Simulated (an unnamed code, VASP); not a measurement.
One calculation of WC, two programs

Contents of POSCAR:

```
WC
1.0
    2.9005014360      0.0000000000      0.0000000000
   -1.4502507180      2.5119079273      0.0000000000
    0.0000000000      0.0000000000      2.8290000000
W C
1 1
Direct
   -0.0865212091     -0.0633379210      0.0000000000
    0.6666666667      0.3333333333      0.5000000000
```

Contents of INCAR.step1:

```
PREC = Accurate
ENCUT = 520
ISMEAR = 0
SIGMA = 0.15
LREAL = F
LASPH = T
NELM = 60
NBANDS = 16
GGA = PE
ALGO = Normal
EDIFF = 1E-4
LWAVE = T
LCHARG = F
```

File INCAR.step2:

```
PREC = Accurate
ENCUT = 520
EDIFF = 1E-7
ISMEAR = 0
SIGMA = 0.15
LREAL = F
LASPH = T
NELM = 60
ALGO = Normal
ISIF = 2
LWAVE = F
LCHARG = T
METAGGA = R2SCAN
LMIXTAU = T
LELF = T
LVHAR = T
NBANDS = 16
ISTART = 1
```

Contents of KPOINTS:

```
Automatic mesh
0
Gamma
  18 18 16
```

Input for the unnamed code:

```yaml
crystal:
  lattice:
    - [2.900501436, 0.0, 0.0]
    - [-1.450250718, 2.5119079273, 0.0]
    - [0.0, 0.0, 2.829]
  atoms:
    - { symbol: W, position: [-0.0865212091, -0.063337921, 0.0] }
    - { symbol: C, position: [0.6666666667, 0.3333333333, 0.5] }
basis:
  ecutwfc: 500
kpoints:
  mp_grid: { grid: [18, 18, 16] }
hamiltonian:
  xc: r2scan
scf:
  occupations: { method: gaussian, width: 0.15 }
output:
  forces: true
  stress: true
  eigenvalues: true
```

Alike in both runs: task single point; functional r2SCAN; k mesh 18 × 18 × 16; occupations gaussian, width 0.15 eV; no spin polarisation.

|  | VASP | unnamed code |
| --- | --- | --- |
| version | VASP 6.6.1 | unnamed code |
| potentials or method | VASP PAW PBE potentials, release 64 (W_sv, C) | scalar-relativistic, plane waves, PAW |
| plane-wave cutoff (eV) | 520 | 500 |
| valence electrons in the cell | 18 | 18 |

The unnamed code gave:

```
gap on the k mesh at the Fermi level (eV)                     : none
pressure (GPa)                                                : 11.5
traceless stress, the component that is largest in VASP (GPa) : -7.85
rms of the force components (eV/Å)                            : 1.859
```

Q: Estimate VASP's values.

A: gap on the k mesh at the Fermi level (eV): none; pressure (GPa): 13.6; traceless stress, the component that is largest in VASP (GPa): -8.20; rms of the force components (eV/Å): 1.869.

VASP's potentials were made for PBE, not for r2SCAN. Atom by atom the forces differ by 0.011 eV/Å (rms over components). A gap of «none» marks a metal or a gap that the smearing closes.

Spin-orbit coupling is off throughout.

Cost of the runs:

- unnamed code: 31 s of wall time on 1 thread of an Intel Xeon 6975P-C (Granite Rapids), started by `dft run input.yaml --threads 1 --pin off --max-ram 2560MiB --backend cpu --events-out ev --progress --plain --runs-dir out`.

Each run was timed once on a shared host, so it is rough. A run may also have computed things that aren't shown. The unnamed code was a development build. These times show the scale of the cost.
